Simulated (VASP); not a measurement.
# BaTiO3 in VASP: a series of runs

Runs on BaTiO3. Level: revPBE. Tasks: single point.

Everything below comes from runs of VASP 6.6.1. Logs are shortened: lines on timing, memory, paths and dates and some standing lists are left out, and cuts for length are marked.

## 1. The cell of the first run

The structure is cubic, space group Pm-3m (No. 221). The conventional cell has a = 4.006 Å, b = 4.006 Å, c = 4.006 Å, α = 90.00°, β = 90.00°, γ = 90.00°. Within 3.7 Å of Ba (site symmetry m-3m) lie 12 O at 2.83 Å and 8 Ti at 3.47 Å. Within 2.7 Å of Ti (site symmetry m-3m) lie 6 O at 2.00 Å. O (site symmetry 4/mmm) has 2 Ti at 2.00 Å within 2.7 Å.

## 2. Single point, revPBE

Contents of INCAR:

```
SYSTEM = BaTiO3
PREC = Accurate
ENCUT = 600
EDIFF = 1E-6
ISMEAR = 0
SIGMA = 0.05
LREAL = .FALSE.
LASPH = .TRUE.
NELM = 120
ALGO = Normal
ISIF = 2
LWAVE = .FALSE.
LCHARG = .FALSE.
GGA = RE
NBANDS = 28
GGA_COMPAT = .FALSE.
```

Contents of KPOINTS:

```
Automatic mesh
0
G
  5 5 5
  0 0 0
```

Contents of POSCAR:

```
BaTiO3
1.0
    4.0060000000      0.0000000000      0.0000000000
    0.0000000000      4.0060000000      0.0000000000
    0.0000000000      0.0000000000      4.0060000000
Ba Ti O
1 1 3
Direct
    0.5000000000      0.5000000000      0.5000000000
    0.0000000000      0.0000000000      0.0000000000
    0.5000000000      0.0000000000      0.0000000000
    0.0000000000      0.5000000000      0.0000000000
    0.0000000000      0.0000000000      0.5000000000
```

Potentials or basis: VASP PAW PBE potentials, release 64 (Ba_sv, Ti_sv, O).

Run with:

```
> cat potpaw_PBE.64/Ba_sv/POTCAR potpaw_PBE.64/Ti_sv/POTCAR potpaw_PBE.64/O/POTCAR > POTCAR
> mpirun -np 1 vasp_std > vasp.out
```

OUTCAR:

```text
SYSTEM = BaTiO3
   PREC = Accurate
   ENCUT = 600
   EDIFF = 1E-6
   ISMEAR = 0
   LREAL = .FALSE.
   LASPH = .TRUE.
   NELM = 120
   ISIF = 2
   GGA = RE

 ion  position               nearest neighbor table
   1  0.500  0.500  0.500-   3 2.83   4 2.83   5 2.83   3 2.83   4 2.83   3 2.83   5 2.83   3 2.83
                             4 2.83   5 2.83   4 2.83   5 2.83   2 3.47   2 3.47   2 3.47   2 3.47
   2  0.000  0.000  0.000-   3 2.00   4 2.00   5 2.00   5 2.00   4 2.00   3 2.00   1 3.47   1 3.47
                             1 3.47   1 3.47   1 3.47   1 3.47   1 3.47   1 3.47
   3  0.500  0.000  0.000-   2 2.00   2 2.00   1 2.83   1 2.83   1 2.83   1 2.83
   4  0.000  0.500  0.000-   2 2.00   2 2.00   1 2.83   1 2.83   1 2.83   1 2.83
   5  0.000  0.000  0.500-   2 2.00   2 2.00   1 2.83   1 2.83   1 2.83   1 2.83

  LATTYP: Found a simple cubic cell.
 ALAT       =     4.0060000000

  Lattice vectors:

 A1 = (   4.0060000000,   0.0000000000,   0.0000000000)
 A2 = (   0.0000000000,   4.0060000000,   0.0000000000)
 A3 = (   0.0000000000,   0.0000000000,   4.0060000000)

Analysis of symmetry for initial positions (statically):
=====================================================================
 Subroutine PRICEL returns:
 Original cell was already a primitive cell.

 Routine SETGRP: Setting up the symmetry group for a
 simple cubic supercell.

 Subroutine GETGRP returns: Found 48 space group operations
 (whereof 48 operations were pure point group operations)
 out of a pool of 48 trial point group operations.

The static configuration has the point symmetry O_h .

Analysis of symmetry for dynamics (positions and initial velocities):
=====================================================================
 Subroutine PRICEL returns:
 Original cell was already a primitive cell.

 Routine SETGRP: Setting up the symmetry group for a
 simple cubic supercell.

 Subroutine GETGRP returns: Found 48 space group operations
 (whereof 48 operations were pure point group operations)
 out of a pool of 48 trial point group operations.

The dynamic configuration has the point symmetry O_h .

 Subroutine INISYM returns: Found 48 space group operations
 (whereof 48 operations are pure point group operations),
 and found     1 'primitive' translations

----------------------------------------------------------------------------------------

                                     Primitive cell

  volume of cell :      64.2884

  direct lattice vectors                    reciprocal lattice vectors
     4.006000000  0.000000000  0.000000000     0.249625562  0.000000000  0.000000000
     0.000000000  4.006000000  0.000000000     0.000000000  0.249625562  0.000000000
     0.000000000  0.000000000  4.006000000     0.000000000  0.000000000  0.249625562

  length of vectors
     4.006000000  4.006000000  4.006000000     0.249625562  0.249625562  0.249625562

  position of ions in fractional coordinates (direct lattice)
     0.500000000  0.500000000  0.500000000
     0.000000000  0.000000000  0.000000000
     0.500000000  0.000000000  0.000000000
     0.000000000  0.500000000  0.000000000
     0.000000000  0.000000000  0.500000000

  ion indices of the primitive-cell ions
   primitive index   ion index
                 1           1
                 2           2
                 3           3
                 4           4
                 5           5

----------------------------------------------------------------------------------------

 KPOINTS: Automatic mesh

Automatic generation of k-mesh.
 Grid dimensions read from file:
 generate k-points for:    5    5    5

 Generating k-lattice:

  Cartesian coordinates                     Fractional coordinates (reciprocal lattice)
     0.049925112  0.000000000  0.000000000     0.200000000  0.000000000  0.000000000
     0.000000000  0.049925112  0.000000000     0.000000000  0.200000000  0.000000000
     0.000000000  0.000000000  0.049925112     0.000000000  0.000000000  0.200000000

  Length of vectors
     0.049925112  0.049925112  0.049925112

  Shift w.r.t. Gamma in fractional coordinates (k-lattice)
     0.000000000  0.000000000  0.000000000

 Subroutine IBZKPT returns following result:
 ===========================================

 Found     10 irreducible k-points:

 Following reciprocal coordinates:
            Coordinates               Weight
  0.000000  0.000000  0.000000      1.000000
  0.200000  0.000000  0.000000      6.000000
  0.400000  0.000000  0.000000      6.000000
  0.200000  0.200000  0.000000     12.000000
  0.400000  0.200000  0.000000     24.000000
  0.400000  0.400000  0.000000     12.000000
  0.200000  0.200000  0.200000      8.000000
  0.400000  0.200000  0.200000     24.000000
  0.400000  0.400000  0.200000     24.000000
  0.400000  0.400000  0.400000      8.000000
   k-points           NKPTS =     10   k-points in BZ     NKDIM =     10   number of bands    NBANDS=     28
   number of dos      NEDOS =    301   number of ions     NIONS =      5
   total plane-waves  NPLWV =  32768
   dimension x,y,z NGX =    32 NGY =   32 NGZ =   32
   dimension x,y,z NGXF=    64 NGYF=   64 NGZF=   64
   ions per type =               1   1   3
   NGX,Y,Z   is equivalent  to a cutoff of  13.28, 13.28, 13.28 a.u.
   NGXF,Y,Z  is equivalent  to a cutoff of  26.56, 26.56, 26.56 a.u.
 SYSTEM =  BaTiO3
   PREC   = accura    normal or accurate (medium, high low for compatibility)
   ISTART =      0    job   : 0-new  1-cont  2-samecut
   ICHARG =      2    charge: 1-file 2-atom 10-const
   ISPIN  =      1    spin polarized calculation?
   LNONCOLLINEAR =      F non collinear calculations
   LSORBIT =      F    spin-orbit coupling
   LASPH  =      T    aspherical Exc in radial PAW
   ENCUT  =  600.0 eV  44.10 Ry    6.64 a.u.   8.00  8.00  8.00*2*pi/ulx,y,z
   NELM   =    120;   NELMIN=  2; NELMDL= -5     # of ELM steps
   EDIFF  = 0.1E-05   stopping-criterion for ELM
   LREAL  =      F    real-space projection
[... 7 lines left out ...]
   TEBEG  =    0.0;   TEEND  =   0.0 temperature during run
   PSTRESS=    0.0 pullay stress
   NELECT =      40.0000    total number of electrons
   NUPDOWN=      -1.0000    fix difference up-down
   EMIN   =  10.00;   EMAX   =-10.00  energy-range for DOS
   EFERMI =   0.00;   METHOD = LEGACY
   ISMEAR =     0;   SIGMA  =   0.05  broadening in eV -4-tet -1-fermi 0-gaus
   EFERMI_NEDOS =   21; number of points for ismear=-14 and -15
   IALGO  =     38    algorithm
   IMIX   =      4    mixing-type and parameters
     AMIX     =   0.40;   BMIX     =  1.00
     AMIX_MAG =   1.60;   BMIX_MAG =  1.00
  volume/ion in A,a.u.               =      12.86        86.77
  Fermi-wavevector in a.u.,A,eV,Ry     =   1.397603  2.641087 26.576187  1.953295
  Thomas-Fermi vector in A             =   2.520843
   LORBIT       =      0    0 simple, 1 ext, 2 COOP (PROOUT), +10 PAW based schemes
   GGA     = RE    functional components
   LHFCALC =     F    Hartree Fock is set to
   AEXX    =    0.0000 exact exchange contribution
   IVDW    =     0    specifies the selected vdW correction
   LEPSILON=     F    determine dielectric tensor
   LRPA    =     F    only Hartree local field effects (RPA)
 non-spin polarized calculation
 Gauss-broadening in eV      SIGMA  =   0.05
  energy-cutoff  :      600.00
  volume of cell :       64.29
 maximum number of plane-waves:      2164
   NGX = 17   NGY = 17   NGZ = 17

 number of electron      39.9999998 magnetization

 Free energy of the ion-electron system (eV)
  ---------------------------------------------------
  ext. energy  EPLUGINS =         0.00000000
  ---------------------------------------------------
  free energy    TOTEN  =       -38.16269654 eV

  energy without entropy =      -38.16269654  energy(sigma->0) =      -38.16269654

 E-fermi :   4.0274     XC(G=0): -11.0952

 val. band max:        3.8044756138   @ k =   0.4000   0.4000   0.4000
 cond. band min:       5.6811200916   @ k =   0.0000   0.0000   0.0000
 fundamental gap:      1.8766444777
 Fermi energy:         4.0273635359

 k-point     1 :       0.0000    0.0000    0.0000
  band No.  band energies     occupation
      1     -52.8497      2.00000
      2     -29.0050      2.00000
      3     -29.0050      2.00000
      4     -29.0050      2.00000
      5     -20.9407      2.00000
      6     -13.0372      2.00000
[... 20 lines left out ...]
     27       9.0441      0.00000
     28      11.3839      0.00000

 k-point     2 :       0.2000    0.0000    0.0000
  band No.  band energies     occupation
      1     -52.8493      2.00000
      2     -29.0229      2.00000
      3     -29.0044      2.00000
      4     -29.0044      2.00000
      5     -20.9011      2.00000
      6     -13.0716      2.00000
[... 20 lines left out ...]
     27       9.7876      0.00000
     28      12.3339      0.00000

 k-point     3 :       0.4000    0.0000    0.0000
  band No.  band energies     occupation
      1     -52.8488      2.00000
      2     -29.0515      2.00000
      3     -29.0033      2.00000
      4     -29.0033      2.00000
      5     -20.8355      2.00000
      6     -13.2231      2.00000
[... 20 lines left out ...]
     27      11.2566      0.00000
     28      12.1502      0.00000

 k-point     4 :       0.2000    0.2000    0.0000
  band No.  band energies     occupation
      1     -52.8490      2.00000
      2     -29.0224      2.00000
      3     -29.0217      2.00000
      4     -29.0037      2.00000
      5     -20.8662      2.00000
      6     -13.0255      2.00000
[... 144 lines left out ...]
     27      11.8910      0.00000
     28      12.5756      0.00000

 k-point     9 :       0.4000    0.4000    0.2000
  band No.  band energies     occupation
      1     -52.8476      2.00000
      2     -29.0480      2.00000
      3     -29.0477      2.00000
      4     -29.0188      2.00000
      5     -20.7412      2.00000
      6     -12.6228      2.00000
[... 20 lines left out ...]
     27      12.1951      0.00000
     28      12.4155      0.00000

 k-point    10 :       0.4000    0.4000    0.4000
  band No.  band energies     occupation
      1     -52.8471      2.00000
      2     -29.0466      2.00000
      3     -29.0464      2.00000
      4     -29.0464      2.00000
      5     -20.7036      2.00000
      6     -12.3192      2.00000
[... 20 lines left out ...]
     27      11.4334      0.00000
     28      11.4334      0.00000

------------------------ aborting loop because EDIFF is reached ----------------------------------------

  FORCE on cell =-STRESS in cart. coord.  units (eV):
  Direction    XX          YY          ZZ          XY          YZ          ZX
  --------------------------------------------------------------------------------------
  -------------------------------------------------------------------------------------
  Total        2.5502380      2.5502380      2.5502380      0.0000000     -0.0000000      0.0000000
  in kB       63.5562794     63.5562794     63.5562794      0.0000000     -0.0000000      0.0000000
  external PRESSURE =      63.5562794 kB  Pullay stress =       0.0000000 kB

 VOLUME and BASIS-vectors are now :
 -----------------------------------------------------------------------------
  energy-cutoff  :      600.00
  volume of cell :       64.29
      direct lattice vectors                 reciprocal lattice vectors
     4.006000000  0.000000000  0.000000000     0.249625562  0.000000000  0.000000000
     0.000000000  4.006000000  0.000000000     0.000000000  0.249625562  0.000000000
     0.000000000  0.000000000  4.006000000     0.000000000  0.000000000  0.249625562

 POSITION                                       TOTAL-FORCE (eV/Angst)
 -----------------------------------------------------------------------------------
      2.00300      2.00300      2.00300         0.000000      0.000000      0.000000
      0.00000      0.00000      0.00000         0.000000      0.000000      0.000000
      2.00300      0.00000      0.00000         0.000000      0.000000      0.000000
      0.00000      2.00300      0.00000         0.000000      0.000000      0.000000
      0.00000      0.00000      2.00300         0.000000      0.000000      0.000000
 -----------------------------------------------------------------------------------
    total drift:                                0.000000      0.000000     -0.000000

  FREE ENERGIE OF THE ION-ELECTRON SYSTEM (eV)
  ---------------------------------------------------
  free  energy   TOTEN  =       -38.1626965434 eV

  energy  without entropy=      -38.1626965434  energy(sigma->0) =      -38.16269654
```

Wall time 47 s (1 thread of Intel Xeon (Emerald Rapids), shared host); peak memory 0.18 GiB.

What came out:

| Quantity | Value |
| --- | --- |
| Free energy | -38.1627 eV |
| Pressure | 6.4 GPa |
| Band gap on the k mesh | 1.88 eV (least direct gap 1.91 eV) |

Caveat: the cell stands under pressure; the PAW data sets were made with another functional, which shifts forces and pressure a little; spin-orbit coupling is left out, which moves the levels of the heavy elements; an odd mesh through Γ misses points on the zone boundary, where band edges can lie. Expect the measured gap to be larger: semilocal functionals such as revPBE lack the derivative discontinuity.

## 3. Single point, revPBE

Contents of INCAR:

```
SYSTEM = BaTiO3
PREC = Accurate
ENCUT = 600
EDIFF = 1E-6
ISMEAR = 0
SIGMA = 0.05
LREAL = .False.
LASPH = .True.
NELM = 120
ALGO = Normal
ISIF = 2
LWAVE = .False.
LCHARG = .False.
GGA = RE
NBANDS = 28
GGA_COMPAT = .False.
```

Contents of KPOINTS:

```
regular mesh
0
Gamma
  5 5 5
  0 0 0
```

POSCAR: that of step 2 with these lines changed.

```diff
@@ -2,5 +2,5 @@
 1.0
-    4.0060000000      0.0000000000      0.0000000000
-    0.0000000000      4.0060000000      0.0000000000
-    0.0000000000      0.0000000000      4.0060000000
+    4.0060000000     -0.0200300000     -0.0200300000
+   -0.0200300000      4.0060000000     -0.0200300000
+   -0.0200300000     -0.0200300000      4.0060000000
 Ba Ti O
```

Potentials or basis: VASP PAW PBE potentials, release 64 (Ba_sv, Ti_sv, O).

Run with:

```
> cat potpaw_PBE.64/Ba_sv/POTCAR potpaw_PBE.64/Ti_sv/POTCAR potpaw_PBE.64/O/POTCAR > POTCAR
> mpirun -np 1 vasp_std > vasp.out
```

Wall time 44 s (1 thread of Intel Xeon 8481C, shared host); peak memory 0.2 GiB.

It converged, with:

* Free energy: -38.1551 eV
* Pressure: 6.4 GPa
* Band gap on the k mesh: 1.82 eV

Stress tensor (GPa, compression positive):
```
6.39 1.26 1.26
1.26 6.39 1.26
1.26 1.26 6.39
```

Levels at points of the mesh, in eV from the valence-band top:
```csv
k point,band 17,band 18,band 19,band 20,band 21,band 22,band 23,band 24
"(0.00, 0.00, 0.00)",-0.97,-0.08,-0.08,0.00,1.82,1.87,1.87,3.96
```

Caveat: the cell stands under pressure; the PAW data sets were made with another functional, which shifts forces and pressure a little; spin-orbit coupling is left out, which moves the levels of the heavy elements.

## 4. Single point, revPBE

Contents of INCAR:

```
SYSTEM = BaTiO3
  ALGO = Normal
  EDIFF = 1E-6
  ENCUT = 600
  GGA = RE
  GGA_COMPAT = .False.
  ISIF = 2
  ISMEAR = 0
  LASPH = .True.
  LCHARG = .False.
  LREAL = .False.
  LWAVE = .False.
  NBANDS = 28
  NELM = 120
  PREC = Accurate
  SIGMA = 0.05
```

Contents of KPOINTS:

```
k-points
0
Gamma
  5 5 5
  0 0 0
```

POSCAR: that of step 3 with these lines changed.

```diff
@@ -2,5 +2,5 @@
 1.0
-    4.0060000000     -0.0200300000     -0.0200300000
-   -0.0200300000      4.0060000000     -0.0200300000
-   -0.0200300000     -0.0200300000      4.0060000000
+    4.0060000000      0.0100150000      0.0100150000
+    0.0100150000      4.0060000000      0.0100150000
+    0.0100150000      0.0100150000      4.0060000000
 Ba Ti O
```

Run with:

```
> cat potpaw_PBE.64/Ba_sv/POTCAR potpaw_PBE.64/Ti_sv/POTCAR potpaw_PBE.64/O/POTCAR > POTCAR
> mpirun -np 1 vasp_std > vasp.out
```

It took 24 s on 1 thread of Intel Xeon 8481C, shared host; peak memory 0.2 GiB.

The run converged. Its results:

```yaml
Free_energy: -38.1610 eV
Pressure: 6.4 GPa
Band_gap_on_the_k_mesh: 1.87 eV (least direct gap 1.89 eV)
```

Stress tensor (GPa, compression positive):
```
 6.36 -0.63 -0.63
-0.63  6.36 -0.63
-0.63 -0.63  6.36
```

Levels at points of the mesh, in eV from the valence-band top:
| k point | band 16 | band 17 | band 18 | band 19 | band 20 | band 21 | band 22 | band 23 | band 24 | band 25 |
| --- | --- | --- | --- | --- | --- | --- | --- | --- | --- | --- |
| (0.00, 0.00, 0.00) | -0.98 | -0.95 | -0.07 | -0.02 | -0.02 | 1.87 | 1.87 | 1.89 | 3.98 | 3.98 |

Caveat: the cell stands under pressure; the PAW data sets were made with another functional, which shifts forces and pressure a little; spin-orbit coupling is left out, which moves the levels of the heavy elements. A hybrid or GW would open this gap; revPBE tends to underestimate it.

## 5. Overview

| cell | gap on the mesh (eV) | pressure (GPa) |
| --- | --- | --- |
| a = 4.006 Å, 5 atoms | 1.88 | 6.4 |
| a = 4.006 Å, angles 90.6°, 5 atoms | 1.82 | 6.4 |
| a = 4.006 Å, angles 89.7°, 5 atoms | 1.87 | 6.4 |

Alike in all rows: task single point; level revPBE; potentials or basis VASP PAW PBE potentials, release 64 (Ba_sv, Ti_sv, O); no spin polarisation; k mesh 5 × 5 × 5; cutoff (eV) 600; smearing gaussian 0.05 eV.

Caveats: the cell stands under pressure; the PAW data sets were made with another functional, which shifts forces and pressure a little; spin-orbit coupling is left out, which moves the levels of the heavy elements; an odd mesh through Γ misses points on the zone boundary, where band edges can lie (at least some runs).

Absolute energies hang on the potentials; compare differences alone.
